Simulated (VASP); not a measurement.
The system is ScAl15N16.

```xyz
32
Lattice="-3.1439 -5.4454 0.0000 6.2878 0.0000 0.0000 0.0000 0.0000 10.0610" Properties=species:S:1:pos:R:3 pbc="T T T"
Sc    4.7159   -0.9076    0.0000
Al    4.7159   -0.9076    5.0305
Al    1.5720   -0.9076    0.0000
Al    1.5720   -0.9076    5.0305
Al    3.1439   -3.6303    0.0000
Al    3.1439   -3.6303    5.0305
Al    0.0000   -3.6303    0.0000
Al    0.0000   -3.6303    5.0305
Al    0.0000   -1.8151    2.5152
Al    0.0000   -1.8151    7.5457
Al    3.1439   -1.8151    2.5152
Al    3.1439   -1.8151    7.5457
Al   -1.5720   -4.5379    2.5152
Al   -1.5720   -4.5379    7.5457
Al    1.5720   -4.5379    2.5152
Al    1.5720   -4.5379    7.5457
N     4.7159   -0.9076    1.9116
N     4.7159   -0.9076    6.9421
N     1.5720   -0.9076    1.9116
N     1.5720   -0.9076    6.9421
N     3.1439   -3.6303    1.9116
N     3.1439   -3.6303    6.9421
N     0.0000   -3.6303    1.9116
N     0.0000   -3.6303    6.9421
N     0.0000   -1.8151    4.4268
N     0.0000   -1.8151    9.4573
N     3.1439   -1.8151    4.4268
N     3.1439   -1.8151    9.4573
N    -1.5720   -4.5379    4.4268
N    -1.5720   -4.5379    9.4573
N     1.5720   -4.5379    4.4268
N     1.5720   -4.5379    9.4573
```

```yaml
Program: VASP 6.6.1
Task: relaxation of cell and atoms
Functional: PBEsol
Potentials_or_basis: VASP PAW PBE potentials, release 64 (Sc_sv, Al, N)
Cutoff: 600 eV
k_mesh: 6 × 6 × 2
Occupations: gaussian, width 0.1 eV
Spin: no spin polarisation
```

At the start: pressure -0.7 GPa; volume 10.77 Å³/atom.

Problem. Where does the relaxation end?

Solution. Over 10 steps the energy falls by 26.0 meV/atom and the volume is 10.67 Å³/atom (-0.9 %); space group P3m1 (No. 156, to 0.1 Å) before and after.

Step by step:
```
step  energy change (eV)  largest force (eV/Å)  pressure (GPa)  volume (Å³)
   1              0.0000                3.5105           -0.75       344.49
   2             -0.6200                1.4329           -0.18       341.99
   3             -0.7583                0.5232           -0.61       342.78
   4             -0.8104                0.2589            0.46       340.78
   5             -0.8106                0.2527            0.40       340.89
   6             -0.8266                0.1238           -0.06       341.57
   7             -0.8267                0.1349           -0.08       341.64
   8             -0.8316                0.0714           -0.07       341.60
   9             -0.8318                0.0920           -0.07       341.59
  10             -0.8331                0.0404            0.06       341.36
```

Final structure:
```
CELL_PARAMETERS angstrom
-3.13908 -5.43704 0.00000
6.27816 0.00000 0.00000
0.00000 0.00000 10.00037
ATOMIC_POSITIONS crystal
Sc 0.16667 0.83333 0.99691
Al 0.16667 0.83333 0.49932
Al 0.16871 0.33436 0.99875
Al 0.16545 0.33273 0.49959
Al 0.66564 0.83129 0.99875
Al 0.66727 0.83455 0.49959
Al 0.66564 0.33436 0.99875
Al 0.66727 0.33273 0.49959
Al 0.33434 0.16867 0.25297
Al 0.33537 0.17075 0.74642
Al 0.33434 0.66566 0.25297
Al 0.33537 0.66463 0.74642
Al 0.83333 0.16667 0.24903
Al 0.83333 0.16667 0.74917
Al 0.83133 0.66566 0.25297
Al 0.82925 0.66463 0.74642
N 0.16667 0.83333 0.20407
N 0.16667 0.83333 0.69269
N 0.16727 0.33363 0.19100
N 0.16447 0.33224 0.68896
N 0.66637 0.83273 0.19100
N 0.66776 0.83553 0.68896
N 0.66637 0.33363 0.19100
N 0.66776 0.33224 0.68896
N 0.33410 0.16819 0.44320
N 0.34311 0.18621 0.93512
N 0.33410 0.66590 0.44320
N 0.34311 0.65689 0.93512
N 0.83333 0.16667 0.43959
N 0.83333 0.16667 0.94118
N 0.83181 0.66590 0.44320
N 0.81379 0.65689 0.93512
```

Caveat: the PAW data sets were made with another functional, which shifts forces and pressure a little; the relaxation stopped at a loose force limit of 0.05 eV/Å, so its end isn't a converged minimum.

The PBEsol cell relaxation behind this (32 atoms in its input) took 64 min of wall time on 4 MPI ranks of virtual AMD Turin. Launch command: `mpirun -np 4 vasp_std > vasp.out`. The host was shared with other jobs.
